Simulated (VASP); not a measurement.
A run of VASP 6.6.1 is set up as follows.

Contents of INCAR:

```
AGGAC = 1.0 ; AGGAX = 1.0
ALDAC = 0.0 ; ALDAX = 1.0
ALGO = Normal ; EDIFF = 1E-6
ENCUT = 600 ; GGA = B5
GGA_COMPAT = F ; ISIF = 2
ISMEAR = -1 ; LASPH = T
LCHARG = F ; LREAL = F
LWAVE = F ; NBANDS = 11
NELM = 120 ; PREC = Accurate
SIGMA = 0.1
```

Contents of KPOINTS:

```
k-points
0
Gamma
  15 15 15
```

The input POSCAR:

```
Ni
1.0
    2.3349467430      0.0000000000      0.0000000000
    0.0000000000      2.3349467430      0.0000000000
    0.0000000000      0.0000000000      2.3349467430
Ni
1
Direct
    0.0000000000      0.0000000000      0.0000000000
```

Potentials or basis: VASP PAW PBE potentials, release 64 (Ni).

Run with:

```console
$ cat potpaw_PBE.64/Ni/POTCAR > POTCAR
$ mpirun -np 1 vasp_std > vasp.out
```

(1) What does it give for the pressure?

(2) What does it give for the band gap on the k mesh?

Answers

(1) 5.4 GPa.

(2) zero (bands 5 and 6 overlap by 1.19 eV).

Caveat: the cell stands under pressure; the PAW data sets were made with another functional, which shifts forces and pressure a little; the run has no spin polarisation.

The BLYP single point behind this took 12 s (wall time) on one MPI rank of Intel Xeon Platinum 8375C (Ice Lake). The host was shared with other jobs.
